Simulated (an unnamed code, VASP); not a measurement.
**LuH2 in VASP and in the unnamed code**

```
Lu H
1.0
     0.00000    2.52928    2.52928
     2.52928    0.00000    2.52928
     2.52928    2.52928    0.00000
Lu H
1 2
Direct
  0.00000 0.00000 0.00000
  0.25000 0.25000 0.25000
  0.75000 0.75000 0.75000
```

Alike in both runs: task single point; functional r2SCAN; k mesh 14 × 14 × 14; occupations gaussian, width 0.05 eV; no spin polarisation.

|  | VASP | unnamed code |
| --- | --- | --- |
| version | VASP 6.6.1 | unnamed code |
| potentials or method | VASP PAW PBE potentials, release 64 (Lu, H), cutoff 520 eV | scalar-relativistic, plane waves, PAW |
| valence electrons in the cell | 27 | 27 |

|  | VASP | unnamed code | unnamed code less VASP |
| --- | --- | --- | --- |
| gap on the k mesh at the Fermi level (eV) | none | none | - |
| pressure (GPa) | -3.0 | -3.5 | -0.52 |

VASP's potentials were made for PBE, not for r2SCAN. A gap of «none» marks a metal or a gap that the smearing closes. With one functional, cell and mesh, what is left measures potentials, basis and numerics.

Neither program's run includes spin-orbit coupling.

Time and hardware:

|  | VASP | unnamed code |
| --- | --- | --- |
| wall time | not given | 6 s |
| run on | 1 core | 1 thread |
| processor | AMD EPYC 9R45 (Zen 5) | Intel Xeon Platinum 8375C (Ice Lake) |
| launch command | `mpirun -np 1 vasp_std > vasp.out` | `dft run input.yaml --threads 1 --pin off --max-ram 2560MiB --backend cpu --events-out ev --progress --plain --runs-dir out` |

Each run was timed once on a host shared with other jobs, which can slow it. A time includes anything else that the run computed. The unnamed code was a development build. These times show the scale of the cost.
